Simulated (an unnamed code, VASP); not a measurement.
Ti3Si in VASP and in the unnamed code

```
CELL_PARAMETERS angstrom
5.58381 0.00000 0.00000
-2.79190 4.83572 0.00000
0.00000 0.00000 4.47321
ATOMIC_POSITIONS crystal
Ti 0.34318 0.17159 0.75000
Ti 0.82841 0.17159 0.75000
Ti 0.82841 0.65682 0.75000
Ti 0.65682 0.82841 0.25000
Ti 0.17159 0.82841 0.25000
Ti 0.17159 0.34318 0.25000
Si 0.33333 0.66667 0.75000
Si 0.66667 0.33333 0.25000
```

Alike in both runs: functional PBEsol; k mesh 6 × 6 × 8; occupations gaussian, width 0.1 eV; no spin polarisation.

The unnamed code relaxed the structure, and its values are those at the end. VASP's run is a single point on that final structure, the one shown.

|  | VASP | unnamed code |
| --- | --- | --- |
| version | VASP 6.6.1 | unnamed code |
| potentials or method | VASP PAW PBE potentials, release 64 (Ti_sv, Si) | scalar-relativistic, plane waves, PAW |
| plane-wave cutoff (eV) | 520 | 420 |
| valence electrons in the cell | 80 | 80 |

```tsv
	VASP	unnamed code	unnamed code less VASP
gap on the k mesh at the Fermi level (eV)	none	none	-
pressure (GPa)	-0.1	0.0	+0.08
rms of the force components (eV/Å)	0.006	0.000	-0.0056
```

VASP's potentials were made for PBE, not for PBEsol. A gap of «none» marks a metal or a gap that the smearing closes.

How long it took:

|  | VASP | unnamed code |
| --- | --- | --- |
| wall time | not given | 86 s |
| run on | 1 core | 2 threads |
| processor | Intel Xeon Platinum 8559C (Emerald Rapids) | Arm Neoverse N1 |
| launch command | `mpirun -np 1 vasp_std > vasp.out` | `dft run input.yaml --threads 2 --pin off --max-ram 5120MiB --backend cpu --events-out ev --progress --plain --runs-dir out` |

Each run was timed once on a host shared with other jobs, which can slow it. The unnamed code's time covers its whole relaxation, of 6 steps. The unnamed code was a development build.
